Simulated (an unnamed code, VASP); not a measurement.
## One calculation of TeWSe, two programs

INCAR

```
PREC = Accurate
ENCUT = 400
EDIFF = 1E-6
ISMEAR = 0
SIGMA = 0.04
LREAL = False
LASPH = True
NELM = 120
ALGO = Normal
ISIF = 2
LWAVE = False
LCHARG = True
LDIPOL = True
IDIPOL = 3
DIPOL = 0.5 0.5 0.414
GGA = PS
IVDW = 13
LELF = True
LVHAR = True
LVACPOTAV = True
NBANDS = 20
GGA_COMPAT = False
NELMDL = -8
```

The input KPOINTS:

```
regular mesh
0
Gamma
  12 12 1
```

File POSCAR:

```
TeWSe
1.0
    3.3565409011      0.0000000000      0.0000000000
   -1.6782704506      2.9068496892      0.0000000000
    0.0000000000      0.0000000000     21.6800000000
Se W Te
1 1 1
Direct
    0.6666666667      0.3333333333      0.3348988904
    0.3333333333      0.6666666667      0.4098670524
    0.6666666667      0.3333333333      0.4963902531
```

Input for the unnamed code:

```yaml
crystal:
  lattice:
    - [3.3565409011, 0.0, 0.0]
    - [-1.6782704506, 2.9068496892, 0.0]
    - [0.0, 0.0, 21.68]
  atoms:
    - { symbol: Se, position: [0.6666666667, 0.3333333333, 0.3348988904] }
    - { symbol: W, position: [0.3333333333, 0.6666666667, 0.4098670524] }
    - { symbol: Te, position: [0.6666666667, 0.3333333333, 0.4963902531] }
basis:
  ecutwfc: 420
kpoints:
  mp_grid: { grid: [12, 12, 1] }
hamiltonian:
  xc: pbesol
  dispersion: d4
  pseudopotentials: { kind: paw, paw: { folder: soft_1 } }
scf:
  occupations: { method: gaussian, width: 0.04 }
  n_extra_bands: 7
  max_iter: 160
output:
  forces: true
  eigenvalues: true
  write_density: true
  write_potential: true
  elf: true
  volumetric_format: npy
efield:
  axis: 3
  dipole_correction: true
```

Alike in both runs: task single point; functional PBEsol; dispersion D4; k mesh 12 × 12 × 1; occupations gaussian, width 0.04 eV; no spin polarisation.

|  | VASP | unnamed code |
| --- | --- | --- |
| version | VASP 6.6.1 | unnamed code |
| potentials or method | VASP PAW PBE potentials, release 64 (Se, W_sv, Te), cutoff 400 eV | scalar-relativistic, plane waves, PAW |
| valence electrons in the cell | 26 | 46 |

```tsv
	VASP	unnamed code	unnamed code less VASP
gap on the k mesh at the Fermi level (eV)	1.51	1.50	-0.003
least direct gap on the mesh (eV)	1.59	1.59	+0.004
rms of the force components (eV/Å)	0.022	0.003	-0.0195
```

VASP's potentials were made for PBE, not for PBEsol, and the unnamed code warns of the same on its side. Atom by atom the forces differ by 0.022 eV/Å (rms over components). VASP's potentials hold 26 valence electrons a cell and the unnamed code's 46, so a difference there can come from the potentials and not from the codes.

Neither program's run includes spin-orbit coupling.

How long it took:

|  | unnamed code | VASP |
| --- | --- | --- |
| wall time | 9.7 s | not given |
| run on | 2 threads | 1 core |
| processor | Arm Neoverse V2 | Intel Xeon 6975P-C (Granite Rapids) |
| launch command | `dft run input.yaml --threads 2 --pin off --max-ram 5120MiB --backend cpu --events-out ev --progress --plain --runs-dir out` | `mpirun -np 1 vasp_std > vasp.out` |

Each run was timed once on a host shared with other jobs, which can slow it. A time includes anything else that the run computed. The unnamed code was a development build.
